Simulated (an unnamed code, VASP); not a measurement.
## HgTe: VASP beside the unnamed code

```
CELL_PARAMETERS angstrom
3.07158 -3.07158 0.00000
3.07158 0.00000 -3.07158
5.96995 5.96995 5.96995
ATOMIC_POSITIONS crystal
Hg 0.33333 0.33333 0.60024
Hg 0.66667 0.66667 0.25724
Hg 0.00000 0.00000 0.94324
Te 0.66667 0.66667 0.77174
Te 0.00000 0.00000 0.42874
Te 0.33333 0.33333 0.08573
```

Alike in both runs: task single point; functional PBE; k mesh 16 × 16 × 6; occupations gaussian, width 0.15 eV; no spin polarisation.

|  | VASP | unnamed code |
| --- | --- | --- |
| version | VASP 6.6.1 | unnamed code |
| potentials or method | VASP PAW PBE potentials, release 64 (Hg, Te), cutoff 520 eV | scalar-relativistic, plane waves, PAW |
| valence electrons in the cell | 54 | 108 |

|  | VASP | unnamed code | unnamed code less VASP |
| --- | --- | --- | --- |
| gap on the k mesh at the Fermi level (eV) | none | none | - |
| pressure (GPa) | 1.8 | 1.7 | -0.12 |
| traceless stress, the component that is largest in VASP (GPa) | 0.17 | 0.17 | +0.005 |
| rms of the force components (eV/Å) | 0.218 | 0.216 | -0.0014 |

Atom by atom the forces differ by 0.001 eV/Å (rms over components). A gap of «none» marks a metal or a gap that the smearing closes. With one functional, cell and mesh, what is left measures potentials, basis and numerics. VASP's potentials hold 54 valence electrons a cell and the unnamed code's 108, so a difference there can come from the potentials and not from the codes.

Spin-orbit coupling is off throughout.

Run times:

|  | VASP | unnamed code |
| --- | --- | --- |
| wall time | not given | 55 s |
| run on | 1 core | 2 threads |
| processor | Intel Xeon 6975P-C (Granite Rapids) | AMD EPYC 7B13 (Zen 3) |
| launch command | `mpirun -np 1 vasp_std > vasp.out` | `dft run input.yaml --threads 2 --pin off --max-ram 5120MiB --backend cpu --events-out ev --progress --plain --runs-dir out` |

Each time is that of a single run on a host shared with other jobs, which can slow it. A time includes anything else that the run computed. The unnamed code was a development build.
